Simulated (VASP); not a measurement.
# Ac2N (Fm-3m) in VASP: single point with PBEsol

Aim: the single point of Ac2N with PBEsol.

Program: VASP 6.6.1. These are calculated values, not measurements. Logs are shortened: lines on timing, memory, paths and dates and some standing lists are left out, and cuts for length are marked.

## Step 1: The cell of the first run

It takes space group Fm-3m (No. 225, cubic). The conventional cell has a = 6.599 Å, b = 6.599 Å, c = 6.599 Å, α = 90.00°, β = 90.00°, γ = 90.00°. Ac (site symmetry -43m) has 4 N at 2.86 Å and 6 Ac at 3.30 Å within 3.8 Å. Within 3.8 Å of N (site symmetry m-3m) lie 8 Ac at 2.86 Å.

## Step 2: Single point, PBEsol

POSCAR reads:

```
Ac2N
1.0
    0.0000000000      3.2996002506      3.2996002506
    3.2996002506      0.0000000000      3.2996002506
    3.2996002506      3.2996002506      0.0000000000
Ac N
2 1
Direct
    0.2500000000      0.2500000000      0.2500000000
    0.7500000000      0.7500000000      0.7500000000
    0.0000000000      0.0000000000      0.0000000000
```

INCAR.step1 reads:

```
SYSTEM = Ac2N
PREC     = Accurate       ! precision mode
ENCUT    = 520            ! plane-wave cutoff, eV
EDIFF    = 1E-6           ! SCF threshold, eV
ISMEAR   = 0              ! smearing method
SIGMA    = 0.05           ! smearing width, eV
LREAL    = .False.        ! projectors in reciprocal space
LASPH    = .True.         ! aspherical terms in the spheres
NELM     = 100            ! most SCF steps
ALGO     = Fast           ! electronic algorithm
ISIF     = 2              ! what is computed and relaxed
LWAVE    = .False.        ! write WAVECAR
LCHARG   = .True.         ! write CHGCAR
LMAXMIX  = 6              ! l up to which the mixer works
GGA      = PS             ! functional
NBANDS   = 20             ! bands
```

KPOINTS.step1 reads:

```
regular mesh
0
Gamma
  10 10 10
  0 0 0
```

INCAR.step2 reads:

```
SYSTEM = Ac2N
PREC     = Accurate       ! precision mode
ENCUT    = 520            ! plane-wave cutoff, eV
EDIFF    = 1E-6           ! SCF threshold, eV
ISMEAR   = -5             ! smearing method
SIGMA    = 0.05           ! smearing width, eV
LREAL    = .False.        ! projectors in reciprocal space
LASPH    = .True.         ! aspherical terms in the spheres
NELM     = 100            ! most SCF steps
ALGO     = Fast           ! electronic algorithm
ISIF     = 2              ! what is computed and relaxed
LWAVE    = .False.        ! write WAVECAR
LCHARG   = .False.        ! write CHGCAR
LMAXMIX  = 6              ! l up to which the mixer works
GGA      = PS             ! functional
LORBIT   = 11             ! projections on sites
NEDOS    = 2001           ! points of the DOS
ICHARG   = 11             ! starting density
```

KPOINTS.step2 reads:

```
regular mesh
0
Gamma
  15 15 15
  0 0 0
```

Potentials or basis: VASP PAW PBE potentials, release 64 (Ac, N).

On the command line:

```bash
$ cat potpaw_PBE.64/Ac/POTCAR potpaw_PBE.64/N/POTCAR > POTCAR
$ cp INCAR.step1 INCAR
$ cp KPOINTS.step1 KPOINTS
$ mpirun -np 1 vasp_std > vasp.out
$ cp INCAR.step2 INCAR
$ cp KPOINTS.step2 KPOINTS
$ mpirun -np 1 vasp_std > vasp.out
```

OUTCAR:

```text
SYSTEM = Ac2N
   PREC = Accurate
   ENCUT = 520
   EDIFF = 1E-6
   ISMEAR = -5
   LREAL = .False.
   LASPH = .True.
   NELM = 100
   ISIF = 2
   GGA = PS
   LORBIT = 11
   ICHARG = 11

 ion  position               nearest neighbor table
   1  0.250  0.250  0.250-   2 3.30   2 3.30   2 3.30   2 3.30   2 3.30   2 3.30
   2  0.750  0.750  0.750-   1 3.30   1 3.30   1 3.30   1 3.30   1 3.30   1 3.30
   3  0.000  0.000  0.000-

  LATTYP: Found a face centered cubic cell.
 ALAT       =     6.5992005012

  Lattice vectors:

 A1 = (   0.0000000000,   3.2996002506,   3.2996002506)
 A2 = (   3.2996002506,   0.0000000000,   3.2996002506)
 A3 = (   3.2996002506,   3.2996002506,   0.0000000000)

Analysis of symmetry for initial positions (statically):
=====================================================================
 Subroutine PRICEL returns:
 Original cell was already a primitive cell.

 Routine SETGRP: Setting up the symmetry group for a
 face centered cubic supercell.

 Subroutine GETGRP returns: Found 48 space group operations
 (whereof 48 operations were pure point group operations)
 out of a pool of 48 trial point group operations.

The static configuration has the point symmetry O_h .

Analysis of symmetry for dynamics (positions and initial velocities):
=====================================================================
 Subroutine PRICEL returns:
 Original cell was already a primitive cell.

 Routine SETGRP: Setting up the symmetry group for a
 face centered cubic supercell.

 Subroutine GETGRP returns: Found 48 space group operations
 (whereof 48 operations were pure point group operations)
 out of a pool of 48 trial point group operations.

The dynamic configuration has the point symmetry O_h .

 Subroutine INISYM returns: Found 48 space group operations
 (whereof 48 operations are pure point group operations),
 and found     1 'primitive' translations

----------------------------------------------------------------------------------------

                                     Primitive cell

  volume of cell :      71.8479

  direct lattice vectors                    reciprocal lattice vectors
     0.000000000  3.299600251  3.299600251    -0.151533508  0.151533508  0.151533508
[... 96 lines left out ...]
   ISIF   =      2    stress and relaxation
   ISYM   =      2    0-nonsym 1-usesym 2-fastsym
   POTIM  = 0.5000    time-step for ionic-motion
   TEBEG  =    0.0;   TEEND  =   0.0 temperature during run
   PSTRESS=    0.0 pullay stress
   NELECT =      27.0000    total number of electrons
   NUPDOWN=      -1.0000    fix difference up-down
   EMIN   =  10.00;   EMAX   =-10.00  energy-range for DOS
   EFERMI =   0.00;   METHOD = LEGACY
   ISMEAR =    -5;   SIGMA  =   0.05  broadening in eV -4-tet -1-fermi 0-gaus
   EFERMI_NEDOS =   21; number of points for ismear=-14 and -15
   IALGO  =     68    algorithm
   IMIX   =      4    mixing-type and parameters
     AMIX     =   0.40;   BMIX     =  1.00
     AMIX_MAG =   1.60;   BMIX_MAG =  1.00
  volume/ion in A,a.u.               =      23.95       161.62
  Fermi-wavevector in a.u.,A,eV,Ry     =   1.181385  2.232494 18.989248  1.395670
  Thomas-Fermi vector in A             =   2.317659
   LORBIT       =     11    0 simple, 1 ext, 2 COOP (PROOUT), +10 PAW based schemes
   GGA     = PS    functional components
   LHFCALC =     F    Hartree Fock is set to
   AEXX    =    0.0000 exact exchange contribution
   IVDW    =     0    specifies the selected vdW correction
   LEPSILON=     F    determine dielectric tensor
   LRPA    =     F    only Hartree local field effects (RPA)
 non-spin polarized calculation
 RMM-DIIS sequential band-by-band and
 Fermi weights with tetrahedron method with Bloechl corrections
  energy-cutoff  :      520.00
  volume of cell :       71.85
 maximum number of plane-waves:      1952

 number of electron      27.0000001 magnetization

 Free energy of the ion-electron system (eV)
  ---------------------------------------------------
  ext. energy  EPLUGINS =         0.00000000
  ---------------------------------------------------
  free energy    TOTEN  =       -17.99879311 eV

  energy without entropy =      -17.99879311  energy(sigma->0) =      -17.99879311

 E-fermi :   8.6661     XC(G=0): -11.0799

 val. band max:        8.6578456268   @ k =  -0.4000   0.4667   0.0667
 cond. band min:       8.6099176884   @ k =   0.3333   0.2000   0.0667
 fundamental gap:     -0.0479279384
 Fermi energy:         8.6660509738

 k-point     1 :       0.0000    0.0000    0.0000
  band No.  band energies     occupation
      1     -27.1089      2.00000
      2     -26.2905      2.00000
      3      -7.5709      2.00000
      4      -7.5709      2.00000
      5      -7.5709      2.00000
      6      -5.5358      2.00000
[... 457 lines left out ...]
      4      -7.6868      2.00000
      5      -7.0000      2.00000
      6      -6.8399      2.00000
[... 9 lines left out ...]
     16      10.0407      0.00000
     17      10.9451      0.00000

 [... further k-points ...]

------------------------ aborting loop because EDIFF is reached ----------------------------------------

  FORCE on cell =-STRESS in cart. coord.  units (eV):
  Direction    XX          YY          ZZ          XY          YZ          ZX
  --------------------------------------------------------------------------------------
  -------------------------------------------------------------------------------------
  Total        0.0143083      0.0143083      0.0143083     -0.0000000     -0.0000000     -0.0000000
  in kB        0.3190699      0.3190699      0.3190699     -0.0000000     -0.0000000     -0.0000000
  external PRESSURE =       0.3190699 kB  Pullay stress =       0.0000000 kB

 VOLUME and BASIS-vectors are now :
 -----------------------------------------------------------------------------
  energy-cutoff  :      520.00
  volume of cell :       71.85
      direct lattice vectors                 reciprocal lattice vectors
     0.000000000  3.299600251  3.299600251    -0.151533508  0.151533508  0.151533508
     3.299600251  0.000000000  3.299600251     0.151533508 -0.151533508  0.151533508
     3.299600251  3.299600251  0.000000000     0.151533508  0.151533508 -0.151533508

 POSITION                                       TOTAL-FORCE (eV/Angst)
 -----------------------------------------------------------------------------------
      1.64980      1.64980      1.64980        -0.000000     -0.000000      0.000000
      4.94940      4.94940      4.94940         0.000000      0.000000     -0.000000
      0.00000      0.00000      0.00000        -0.000000      0.000000     -0.000000
 -----------------------------------------------------------------------------------
    total drift:                                0.000000      0.000000      0.000000

  FREE ENERGIE OF THE ION-ELECTRON SYSTEM (eV)
  ---------------------------------------------------
  free  energy   TOTEN  =       -17.9987931086 eV

  energy  without entropy=      -17.9987931086  energy(sigma->0) =      -17.99879311

 total charge

# of ion       s       p       d       f       tot
--------------------------------------------------
    1        2.070   5.510   0.848   0.158   8.586
    2        2.070   5.510   0.848   0.158   8.586
    3        1.257   2.250   0.000   0.000   3.506
--------------------------------------------------
tot          5.397  13.270   1.695   0.317  20.679
```

OUTCAR.step1:

```text
SYSTEM = Ac2N
   PREC = Accurate
   ENCUT = 520
   EDIFF = 1E-6
   ISMEAR = 0
   LREAL = .False.
   LASPH = .True.
   NELM = 100
[... 776 lines left out ...]
      1.64980      1.64980      1.64980         0.000000      0.000000     -0.000000
      4.94940      4.94940      4.94940        -0.000000     -0.000000      0.000000
      0.00000      0.00000      0.00000         0.000000     -0.000000      0.000000
 -----------------------------------------------------------------------------------
    total drift:                                0.000000      0.000000      0.000000

  FREE ENERGIE OF THE ION-ELECTRON SYSTEM (eV)
  ---------------------------------------------------
  free  energy   TOTEN  =       -17.9974518486 eV

  energy  without entropy=      -17.9945731332  energy(sigma->0) =      -17.99601249
```

Wall time 3.6 min (1 thread of Intel Xeon 6975P-C (Granite Rapids), shared host); peak memory 0.32 GiB.

What came out:

```yaml
Valence_electrons_inside_the_program's_atomic_spheres: Ac 8.59; N 3.51
```

Levels at points of the mesh, in eV from the Fermi level:
```
           k point  band 9  band 10  band 11  band 12  band 13  band 14  band 15  band 16  band 17
(0.00, 0.00, 0.00)  -13.50    -4.36    -4.36    -4.36    -2.12    -1.50    -1.50     2.43     2.43
```

Caveat: the PAW data sets were made with another functional, which shifts forces and pressure a little; spin-orbit coupling is left out, which moves the levels of the heavy elements.
